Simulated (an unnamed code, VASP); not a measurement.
## One calculation of Hf2NbN2, two programs

Contents of INCAR:

```
PREC = Accurate ; ENCUT = 600
EDIFF = 1E-6 ; ISMEAR = 0
SIGMA = 0.1 ; LREAL = False
LASPH = True ; NELM = 80
ALGO = Normal ; ISIF = 3
LWAVE = False ; LCHARG = False
GGA = PE ; IBRION = 2
NSW = 90 ; EDIFFG = -0.04
```

The input KPOINTS:

```
Automatic mesh
0
Gamma
  6 6 4
```

The input POSCAR:

```
Hf2NbN2
1.0
    4.1700925900      0.0000000000      0.0000000000
   -2.0850462900      3.6114061200      0.0000000000
    0.0000000000      0.0000000000      5.0022527600
Hf Nb N
2 1 2
Direct
    0.0000000000      0.0000000000      0.5000000000
    0.3333333300      0.6666666700      0.5000000000
    0.0000000000      0.0000000000      0.0000000000
    0.3333333300      0.6666666700      0.8204195300
    0.3333333300      0.6666666700      0.1795804700
```

Input for the unnamed code:

```yaml
crystal:
  lattice:
    - [4.17009259, 0.0, 0.0]
    - [-2.08504629, 3.61140612, 0.0]
    - [0.0, 0.0, 5.00225276]
  atoms:
    - { symbol: Hf, position: [0.0, 0.0, 0.5] }
    - { symbol: Hf, position: [0.33333333, 0.66666667, 0.5] }
    - { symbol: Nb, position: [0.0, 0.0, 0.0] }
    - { symbol: "N", position: [0.33333333, 0.66666667, 0.82041953] }
    - { symbol: "N", position: [0.33333333, 0.66666667, 0.17958047] }
basis:
  ecutwfc: 420
kpoints:
  mp_grid: { grid: [6, 6, 4] }
hamiltonian:
  xc: pbe
scf:
  occupations: { method: gaussian, width: 0.1 }
  lower_state_search: "off"
output:
  forces: true
  stress: true
  eigenvalues: true
relax:
  adjacent_minimum: "off"
  f_tol: 0.04
  max_steps: 70
  cell: { stress_tol: 0.4 }
```

Alike in both runs: task relaxation of cell and atoms; functional PBE; k mesh 6 × 6 × 4; occupations gaussian, width 0.1 eV; no spin polarisation.

```csv
,VASP,unnamed code
version,VASP 6.6.1,unnamed code
potentials or method,"VASP PAW PBE potentials, release 64 (Hf_pv, Nb_sv, N), cutoff 600 eV","scalar-relativistic, plane waves, PAW"
valence electrons in the cell,43,75
```

The unnamed code gave:

| Quantity | Value |
| --- | --- |
| gap on the k mesh at the Fermi level, each at its own relaxed structure (eV) | none |
| relaxed volume (Å³/atom) | 20.83 |
| relaxed cell length with the largest relative difference (Å) | 4.699 |

Which values does VASP return?

gap on the k mesh at the Fermi level, each at its own relaxed structure (eV): none; relaxed volume (Å³/atom): 20.66; relaxed cell length with the largest relative difference (Å): 4.685.

A gap of «none» marks a metal or a gap that the smearing closes. VASP's potentials hold 43 valence electrons a cell and the unnamed code's 75, so a difference there can come from the potentials and not from the codes.

Neither program's run includes spin-orbit coupling. Noted on VASP's run: the volume moved by over 15 %.

Time and hardware:

|  | unnamed code | VASP |
| --- | --- | --- |
| wall time | 88 s | not given |
| run on | 1 thread | 1 core |
| processor | Intel Xeon at 2.7 GHz | Intel Xeon Platinum 8488C (Sapphire Rapids) |
| launch command | `dft run input.yaml --threads 1 --pin off --max-ram 2560MiB --backend cpu --events-out ev --progress --plain --runs-dir out` | `mpirun -np 1 vasp_std > vasp.out` |

Each run was timed once on a shared host, so it is rough. The unnamed code's time covers its whole relaxation, of 11 steps. The unnamed code was a development build. These times show the scale of the cost.
